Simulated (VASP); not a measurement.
# Au (P6_3/mmc) in VASP: further runs

The runs below take Au through electric field gradients, with PBEsol.

All numbers are computed with VASP 6.6.1; they aren't measurements. Logs are shortened: lines on timing, memory, paths and dates and some standing lists are left out, and cuts for length are marked.

### 1 The cell of the first run

Symmetry: P6_3/mmc, No. 194, hexagonal system. Conventional cell: a = 2.900 Å, b = 2.900 Å, c = 4.782 Å, α = 90.00°, β = 90.00°, γ = 120.00°. Within 3.8 Å of Au (site symmetry -6m2) lie 12 Au at 2.90 to 2.92 Å.

This isn't the form of Au at room conditions, which is fcc.

### 2 Electric field gradients, PBEsol (zz strain of -2 %)

Input file INCAR:

```
SYSTEM = Au
PREC = Accurate
ENCUT = 400
EDIFF = 1E-8
ISMEAR = -1
SIGMA = 0.03
LREAL = .FALSE.
LASPH = .TRUE.
NELM = 120
ALGO = Normal
ISIF = 2
LWAVE = .FALSE.
LCHARG = .FALSE.
GGA = PS
LEFG = .TRUE.
NBANDS = 18
GGA_COMPAT = .FALSE.
```

Input file KPOINTS:

```
regular mesh
0
G
  14 14 8
  0 0 0
```

Input file POSCAR:

```
Au
1.0
    2.8999984104      0.0000000000      0.0000000000
   -1.4499992052      2.5114722944      0.0000000000
    0.0000000000      0.0000000000      4.7824000000
Au
2
Direct
    0.3333333333      0.6666666667      0.7500000000
    0.6666666667      0.3333333333      0.2500000000
```

Potentials or basis: VASP PAW PBE potentials, release 64 (Au).

Command:

```console
$ cat potpaw_PBE.64/Au/POTCAR > POTCAR
$ mpirun -np 1 vasp_std > vasp.out
```

OUTCAR:

```text
SYSTEM = Au
   PREC = Accurate
   ENCUT = 400
   EDIFF = 1E-8
   ISMEAR = -1
   LREAL = .FALSE.
   LASPH = .TRUE.
   NELM = 120
   ISIF = 2
   GGA = PS

 ion  position               nearest neighbor table
   1  0.333  0.667  0.750-   2 2.92   2 2.92   2 2.92   2 2.92   2 2.92   2 2.92
   2  0.667  0.333  0.250-   1 2.92   1 2.92   1 2.92   1 2.92   1 2.92   1 2.92

  LATTYP: Found a hexagonal cell.
 ALAT       =     2.8999984104
 C/A-ratio  =     1.6491043522

  Lattice vectors:

 A1 = (   2.8999984104,   0.0000000000,   0.0000000000)
 A2 = (  -1.4499992052,   2.5114722944,   0.0000000000)
 A3 = (   0.0000000000,   0.0000000000,   4.7824000000)

Analysis of symmetry for initial positions (statically):
=====================================================================
 Subroutine PRICEL returns:
 Original cell was already a primitive cell.

 Routine SETGRP: Setting up the symmetry group for a
 hexagonal supercell.

 Subroutine GETGRP returns: Found 24 space group operations
 (whereof 12 operations were pure point group operations)
 out of a pool of 24 trial point group operations.

The static configuration has the point symmetry D_3d.
 The point group associated with its full space group is D_6h.

Analysis of symmetry for dynamics (positions and initial velocities):
=====================================================================
 Subroutine PRICEL returns:
 Original cell was already a primitive cell.

 Routine SETGRP: Setting up the symmetry group for a
 hexagonal supercell.

 Subroutine GETGRP returns: Found 24 space group operations
 (whereof 12 operations were pure point group operations)
 out of a pool of 24 trial point group operations.

The dynamic configuration has the point symmetry D_3d.
 The point group associated with its full space group is D_6h.

 Subroutine INISYM returns: Found 24 space group operations
 (whereof 12 operations are pure point group operations),
 and found     1 'primitive' translations

----------------------------------------------------------------------------------------

                                     Primitive cell

  volume of cell :      34.8315

  direct lattice vectors                    reciprocal lattice vectors
     2.899998410  0.000000000  0.000000000     0.344827775  0.199086409  0.000000000
    -1.449999205  2.511472294  0.000000000     0.000000000  0.398172818  0.000000000
     0.000000000  0.000000000  4.782400000     0.000000000  0.000000000  0.209100033

  length of vectors
     2.899998410  2.899998410  4.782400000     0.398172818  0.398172818  0.209100033

  position of ions in fractional coordinates (direct lattice)
     0.333333333  0.666666667  0.750000000
     0.666666667  0.333333333  0.250000000

  ion indices of the primitive-cell ions
   primitive index   ion index
                 1           1
                 2           2

----------------------------------------------------------------------------------------

 KPOINTS: regular mesh

Automatic generation of k-mesh.
 Grid dimensions read from file:
 generate k-points for:   14   14    8

 Generating k-lattice:

  Cartesian coordinates                     Fractional coordinates (reciprocal lattice)
     0.024630555  0.014220458  0.000000000     0.071428571  0.000000000  0.000000000
     0.000000000  0.028440916  0.000000000     0.000000000  0.071428571  0.000000000
     0.000000000  0.000000000  0.026137504     0.000000000  0.000000000  0.125000000

  Length of vectors
     0.028440916  0.028440916  0.026137504

  Shift w.r.t. Gamma in fractional coordinates (k-lattice)
     0.000000000  0.000000000  0.000000000

 Subroutine IBZKPT returns following result:
 ===========================================

 Found    120 irreducible k-points:

 Following reciprocal coordinates:
            Coordinates               Weight
  0.000000  0.000000  0.000000      1.000000
  0.071429 -0.000000  0.000000      6.000000
  0.142857  0.000000  0.000000      6.000000
  0.214286 -0.000000  0.000000      6.000000
  0.285714 -0.000000  0.000000      6.000000
  0.357143  0.000000  0.000000      6.000000
[... 16 lines left out ...]
  0.285714  0.285714  0.000000      6.000000
  0.357143  0.285714  0.000000      6.000000
 [... further k-points ...]
   k-points           NKPTS =    120   k-points in BZ     NKDIM =    120   number of bands    NBANDS=     18
   number of dos      NEDOS =    301   number of ions     NIONS =      2
   total plane-waves  NPLWV =  12800
   dimension x,y,z NGX =    20 NGY =   20 NGZ =   32
   dimension x,y,z NGXF=    40 NGYF=   40 NGZF=   64
   ions per type =               2
   NGX,Y,Z   is equivalent  to a cutoff of  11.47, 11.47, 11.12 a.u.
   NGXF,Y,Z  is equivalent  to a cutoff of  22.93, 22.93, 22.25 a.u.
 SYSTEM =  Au
   PREC   = accura    normal or accurate (medium, high low for compatibility)
   ISTART =      0    job   : 0-new  1-cont  2-samecut
   ICHARG =      2    charge: 1-file 2-atom 10-const
   ISPIN  =      1    spin polarized calculation?
   LNONCOLLINEAR =      F non collinear calculations
   LSORBIT =      F    spin-orbit coupling
   LASPH  =      T    aspherical Exc in radial PAW
   ENCUT  =  400.0 eV  29.40 Ry    5.42 a.u.   4.73  4.73  7.80*2*pi/ulx,y,z
   NELM   =    120;   NELMIN=  2; NELMDL= -5     # of ELM steps
   EDIFF  = 0.1E-07   stopping-criterion for ELM
   LREAL  =      F    real-space projection
   EDIFFG = 0.1E-06   stopping-criterion for IOM
   NSW    =      0    number of steps for IOM
   IBRION =     -1    ionic relax: 0-MD 1-quasi-New 2-CG
   NFREE  =      0    steps in history (QN), initial steepest desc. (CG)
   ISIF   =      2    stress and relaxation
   ISYM   =      2    0-nonsym 1-usesym 2-fastsym
   POTIM  = 0.5000    time-step for ionic-motion
   TEBEG  =    0.0;   TEEND  =   0.0 temperature during run
   PSTRESS=    0.0 pullay stress
   NELECT =      22.0000    total number of electrons
   NUPDOWN=      -1.0000    fix difference up-down
   EMIN   =  10.00;   EMAX   =-10.00  energy-range for DOS
   EFERMI =   0.00;   METHOD = LEGACY
   ISMEAR =    -1;   SIGMA  =   0.03  broadening in eV -4-tet -1-fermi 0-gaus
   EFERMI_NEDOS =   21; number of points for ismear=-14 and -15
   IALGO  =     38    algorithm
   IMIX   =      4    mixing-type and parameters
     AMIX     =   0.40;   BMIX     =  1.00
     AMIX_MAG =   1.60;   BMIX_MAG =  1.00
  volume/ion in A,a.u.               =      17.42       117.53
  Fermi-wavevector in a.u.,A,eV,Ry     =   1.404618  2.654344 26.843656  1.972953
  Thomas-Fermi vector in A             =   2.527162
   LORBIT       =      0    0 simple, 1 ext, 2 COOP (PROOUT), +10 PAW based schemes
   GGA     = PS    functional components
   LHFCALC =     F    Hartree Fock is set to
   AEXX    =    0.0000 exact exchange contribution
   IVDW    =     0    specifies the selected vdW correction
   LEPSILON=     F    determine dielectric tensor
   LRPA    =     F    only Hartree local field effects (RPA)
 non-spin polarized calculation
  energy-cutoff  :      400.00
  volume of cell :       34.83
 maximum number of plane-waves:       652
 NGX is ok and might be reduce to    20

 number of electron      22.0000001 magnetization

 Free energy of the ion-electron system (eV)
  ---------------------------------------------------
  ext. energy  EPLUGINS =         0.00000000
  ---------------------------------------------------
  free energy    TOTEN  =        -7.81378129 eV

  energy without entropy =       -7.81061407  energy(sigma->0) =       -7.81219768

 E-fermi :   8.8402     XC(G=0): -12.7566

 val. band max:        8.8168219490   @ k =   0.3571   0.1429   0.2500
 cond. band min:       8.8465350997   @ k =   0.4286   0.0714   0.1250
 fundamental gap:      0.0297131507
 Fermi energy:         8.8402189945

 k-point     1 :       0.0000    0.0000    0.0000
  band No.  band energies     occupation
      1      -0.7733      2.00000
      2       1.7494      2.00000
      3       4.2856      2.00000
      4       4.4641      2.00000
      5       4.4641      2.00000
      6       4.7883      2.00000
[... 10 lines left out ...]
     17      26.8931      0.00000
     18      26.8931      0.00000
[... 463 lines left out ...]
 k-point    24 :       0.3571    0.2857    0.0000
  band No.  band energies     occupation
      1       2.8527      2.00000
      2       3.2755      2.00000
      3       3.3416      2.00000
      4       3.9966      2.00000
      5       4.2560      2.00000
      6       4.4018      2.00000
[... 10 lines left out ...]
     17      19.8714      0.00000
     18      20.1350      0.00000

 [... further k-points ...]

------------------------ aborting loop because EDIFF is reached ----------------------------------------

  FORCE on cell =-STRESS in cart. coord.  units (eV):
  Direction    XX          YY          ZZ          XY          YZ          ZX
  --------------------------------------------------------------------------------------
  -------------------------------------------------------------------------------------
  Total       -0.9124748     -0.9124748     -0.6634635      0.0000000     -0.0000000      0.0000000
  in kB      -41.9719773    -41.9719773    -30.5179666      0.0000000     -0.0000000      0.0000000
  external PRESSURE =     -38.1539737 kB  Pullay stress =       0.0000000 kB

 VOLUME and BASIS-vectors are now :
 -----------------------------------------------------------------------------
  energy-cutoff  :      400.00
  volume of cell :       34.83
      direct lattice vectors                 reciprocal lattice vectors
     2.899998410  0.000000000  0.000000000     0.344827775  0.199086409  0.000000000
    -1.449999205  2.511472294  0.000000000     0.000000000  0.398172818  0.000000000
     0.000000000  0.000000000  4.782400000     0.000000000  0.000000000  0.209100033

 POSITION                                       TOTAL-FORCE (eV/Angst)
 -----------------------------------------------------------------------------------
     -0.00000      1.67431      3.58680        -0.000000      0.000000      0.000000
      1.45000      0.83716      1.19560         0.000000     -0.000000      0.000000
 -----------------------------------------------------------------------------------
    total drift:                               -0.000000      0.000000     -0.000000

  FREE ENERGIE OF THE ION-ELECTRON SYSTEM (eV)
  ---------------------------------------------------
  free  energy   TOTEN  =        -7.8137812904 eV

  energy  without entropy=       -7.8106140683  energy(sigma->0) =       -7.81219768

 Electric field gradients (V/A^2)
---------------------------------------------------------------------
 ion       V_xx      V_yy      V_zz      V_xy      V_xz      V_yz
---------------------------------------------------------------------
   1      -3.366    -3.366     6.732    -0.000     0.000    -0.000
   2      -3.366    -3.366     6.732    -0.000    -0.000     0.000
---------------------------------------------------------------------

 Electric field gradients after diagonalization (V/A^2)
 (convention: |V_zz| > |V_xx| > |V_yy|)
----------------------------------------------------------------------
 ion       V_xx      V_yy      V_zz     asymmetry (V_yy - V_xx)/ V_zz
----------------------------------------------------------------------
   1      -3.367    -3.366     6.732       0.000
   2      -3.367    -3.366     6.732       0.000
----------------------------------------------------------------------

           NMR quadrupolar parameters

 Cq : quadrupolar parameter    Cq=e*Q*V_zz/h
 eta: asymmetry parameters     (V_yy - V_xx)/ V_zz
 Q  : nuclear electric quadrupole moment in mb (millibarn)
----------------------------------------------------------------------
 ion       Cq(MHz)       eta       Q (mb)
----------------------------------------------------------------------
   1       0.016       0.000       1.000
   2       0.016       0.000       1.000
----------------------------------------------------------------------
```

It took 43 s on 1 thread of Intel Xeon (Emerald Rapids), shared host; peak memory 0.16 GiB.

Results:

```
Free energy                             : -7.8138 eV
Pressure                                : -3.8 GPa
Band gap on the k mesh                  : zero (bands 11 and 12 overlap by 6.35 eV)
Largest electric field gradient by atom : Au +6.7 V/Å²
```

Stress tensor (GPa, compression positive):
```
-4.20  0.00  0.00
 0.00 -4.20  0.00
 0.00  0.00 -3.05
```

Electric field gradients, principal values (V/Å²):
```
atom   least  middle  greatest (by size)
1 Au  -3.366  -3.367               6.732
2 Au  -3.366  -3.367               6.732
```

Caveat: the cell differs from its parent crystal (zz strain of -2 %); the cell stands under tension; without QUAD_EFG the Cq values of the log hold for a quadrupole moment of 1 mb, not for the nuclei; the PAW data sets were made with another functional, which shifts forces and pressure a little; spin-orbit coupling is left out, which moves the levels of the heavy elements.

### 3 Electric field gradients, PBEsol (equal xx and yy strain of -2 %)

Input file INCAR:

```
SYSTEM = Au
PREC     = Accurate       ! precision mode
ENCUT    = 400            ! plane-wave cutoff, eV
EDIFF    = 1E-8           ! SCF threshold, eV
ISMEAR   = -1             ! smearing method
SIGMA    = 0.03           ! smearing width, eV
LREAL    = .FALSE.        ! projectors in reciprocal space
LASPH    = .TRUE.         ! aspherical terms in the spheres
NELM     = 120            ! most SCF steps
ALGO     = Normal         ! electronic algorithm
ISIF     = 2              ! what is computed and relaxed
LWAVE    = .FALSE.        ! write WAVECAR
LCHARG   = .FALSE.        ! write CHGCAR
GGA      = PS             ! functional
LEFG     = .TRUE.       
NBANDS   = 18             ! bands
GGA_COMPAT= .FALSE.
```

Input file KPOINTS:

```
Automatic mesh
0
G
  14 14 8
  0 0 0
```

Input file POSCAR:

```
Au
1.0
    2.8419984422      0.0000000000      0.0000000000
   -1.4209992211      2.4612428485      0.0000000000
    0.0000000000      0.0000000000      4.8800000000
Au
2
Direct
    0.3333333333      0.6666666667      0.7500000000
    0.6666666667      0.3333333333      0.2500000000
```

Potentials or basis: VASP PAW PBE potentials, release 64 (Au).

Command:

```console
$ cat potpaw_PBE.64/Au/POTCAR > POTCAR
$ mpirun -np 1 vasp_std > vasp.out
```

OUTCAR:

```text
SYSTEM = Au
   PREC = Accurate
   ENCUT = 400
   EDIFF = 1E-8
   ISMEAR = -1
   LREAL = .FALSE.
   LASPH = .TRUE.
   NELM = 120
   ISIF = 2
   GGA = PS

 ion  position               nearest neighbor table
   1  0.333  0.667  0.750-   2 2.94   2 2.94   2 2.94   2 2.94   2 2.94   2 2.94
   2  0.667  0.333  0.250-   1 2.94   1 2.94   1 2.94   1 2.94   1 2.94   1 2.94

  LATTYP: Found a hexagonal cell.
 ALAT       =     2.8419984422
 C/A-ratio  =     1.7171015746

  Lattice vectors:

 A1 = (   2.8419984422,   0.0000000000,   0.0000000000)
 A2 = (  -1.4209992211,   2.4612428485,   0.0000000000)
 A3 = (   0.0000000000,   0.0000000000,   4.8800000000)

Analysis of symmetry for initial positions (statically):
=====================================================================
 Subroutine PRICEL returns:
 Original cell was already a primitive cell.

 Routine SETGRP: Setting up the symmetry group for a
 hexagonal supercell.
[... 695 lines left out ...]
  volume of cell :       34.13
      direct lattice vectors                 reciprocal lattice vectors
     2.841998442  0.000000000  0.000000000     0.351865077  0.203149397  0.000000000
    -1.420999221  2.461242848  0.000000000     0.000000000  0.406298794  0.000000000
     0.000000000  0.000000000  4.880000000     0.000000000  0.000000000  0.204918033

 POSITION                                       TOTAL-FORCE (eV/Angst)
 -----------------------------------------------------------------------------------
     -0.00000      1.64083      3.66000         0.000000      0.000000      0.000000
      1.42100      0.82041      1.22000        -0.000000      0.000000      0.000000
 -----------------------------------------------------------------------------------
    total drift:                               -0.000000      0.000000     -0.000000

  FREE ENERGIE OF THE ION-ELECTRON SYSTEM (eV)
  ---------------------------------------------------
  free  energy   TOTEN  =        -7.8201138599 eV

  energy  without entropy=       -7.8163693826  energy(sigma->0) =       -7.81824162

 Electric field gradients (V/A^2)
---------------------------------------------------------------------
 ion       V_xx      V_yy      V_zz      V_xy      V_xz      V_yz
---------------------------------------------------------------------
   1     -18.342   -18.343    36.684    -0.001     0.000    -0.000
   2     -18.342   -18.343    36.684    -0.001    -0.000     0.000
---------------------------------------------------------------------

 Electric field gradients after diagonalization (V/A^2)
 (convention: |V_zz| > |V_xx| > |V_yy|)
----------------------------------------------------------------------
 ion       V_xx      V_yy      V_zz     asymmetry (V_yy - V_xx)/ V_zz
----------------------------------------------------------------------
   1     -18.344   -18.341    36.684       0.000
   2     -18.344   -18.341    36.684       0.000
----------------------------------------------------------------------

           NMR quadrupolar parameters

 Cq : quadrupolar parameter    Cq=e*Q*V_zz/h
 eta: asymmetry parameters     (V_yy - V_xx)/ V_zz
 Q  : nuclear electric quadrupole moment in mb (millibarn)
----------------------------------------------------------------------
 ion       Cq(MHz)       eta       Q (mb)
----------------------------------------------------------------------
   1       0.089       0.000       1.000
   2       0.089       0.000       1.000
----------------------------------------------------------------------
```

Wall time 34 s (1 thread of Intel Xeon (Emerald Rapids), shared host); peak memory 0.16 GiB.

Results:

```
Free energy                             : -7.8201 eV
Pressure                                : -0.3 GPa
Band gap on the k mesh                  : zero (bands 11 and 12 overlap by 6.59 eV)
Largest electric field gradient by atom : Au +36.7 V/Å²
```

Stress tensor (GPa, compression positive):
```
 0.16  0.00  0.00
 0.00  0.16  0.00
 0.00  0.00 -1.28
```

Levels at points of the mesh, in eV from the Fermi level:
| k point | band 9 | band 10 | band 11 | band 12 | band 13 | band 14 |
| --- | --- | --- | --- | --- | --- | --- |
| (0.00, 0.00, 0.00) | -3.45 | -2.19 | -2.19 | -1.37 | 2.37 | 14.67 |
| (0.50, 0.00, 0.00) | -1.80 | -1.64 | 0.39 | 1.66 | 5.56 | 7.11 |
| (0.00, 0.00, 0.50) | -2.64 | -2.64 | -2.64 | -2.64 | 10.08 | 10.08 |
| (0.50, 0.00, 0.50) | -1.70 | -1.70 | 0.41 | 0.41 | 4.00 | 4.00 |

Electric field gradients, principal values (V/Å²):
| atom | least | middle | greatest (by size) |
| --- | --- | --- | --- |
| 1 Au | -18.341 | -18.344 | 36.684 |
| 2 Au | -18.341 | -18.344 | 36.684 |

Caveat: the cell differs from its parent crystal (equal xx and yy strain of -2 %); without QUAD_EFG the Cq values of the log hold for a quadrupole moment of 1 mb, not for the nuclei; the PAW data sets were made with another functional, which shifts forces and pressure a little; spin-orbit coupling is left out, which moves the levels of the heavy elements.

The gap in the log of VASP goes by the Fermi energy; the results here count the filled bands.